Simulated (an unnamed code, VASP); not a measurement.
# One calculation of ReS, two programs

```xyz
2
Lattice="0.0000 2.4816 2.4816 2.4816 0.0000 2.4816 2.4816 2.4816 0.0000" Properties=species:S:1:pos:R:3 pbc="T T T"
Re    0.0000    0.0000    0.0000
S     2.4816    2.4816    2.4816
```

Alike in both runs: functional r2SCAN; k mesh 8 × 8 × 8; occupations gaussian, width 0.1 eV; collinear spin.

The unnamed code relaxed the structure, and its values are those at the end. VASP's run is a single point on that final structure, the one shown.

|  | VASP | unnamed code |
| --- | --- | --- |
| version | VASP 6.6.1 | unnamed code |
| potentials or method | VASP PAW PBE potentials, release 64 (Re, S) | scalar-relativistic, plane waves, PAW |
| plane-wave cutoff (eV) | 520 | 500 |
| valence electrons in the cell | 13 | 21 |

VASP gave:

```
gap on the k mesh at the Fermi level (eV)                     : none
pressure (GPa)                                                : 1.5
net moment per atom (μB)                                      : 0.95
size of the moment on the site where the two differ most (μB) : 1.89
```

Q: Which values does the unnamed code return?

A: gap on the k mesh at the Fermi level (eV): none; pressure (GPa): 0.4; net moment per atom (μB): 0.95; size of the moment on the site where the two differ most (μB): 1.42.

VASP's potentials were made for PBE, not for r2SCAN. Site moments also hang on the region over which each program counts them. A gap of «none» marks a metal or a gap that the smearing closes. VASP's potentials hold 13 valence electrons a cell and the unnamed code's 21, so a difference there can come from the potentials and not from the codes.

Neither program's run includes spin-orbit coupling.

Cost of the runs:

- unnamed code: 16 s of wall time on 1 thread of a virtual AMD Turin (Zen 5), started by `dft run input.yaml --threads 1 --pin off --max-ram 2560MiB --backend cpu --events-out ev --progress --plain --runs-dir out`.

Each time is that of a single run on a host shared with other jobs, which can slow it. The unnamed code's time covers its whole relaxation, of 4 steps. The unnamed code was a development build.
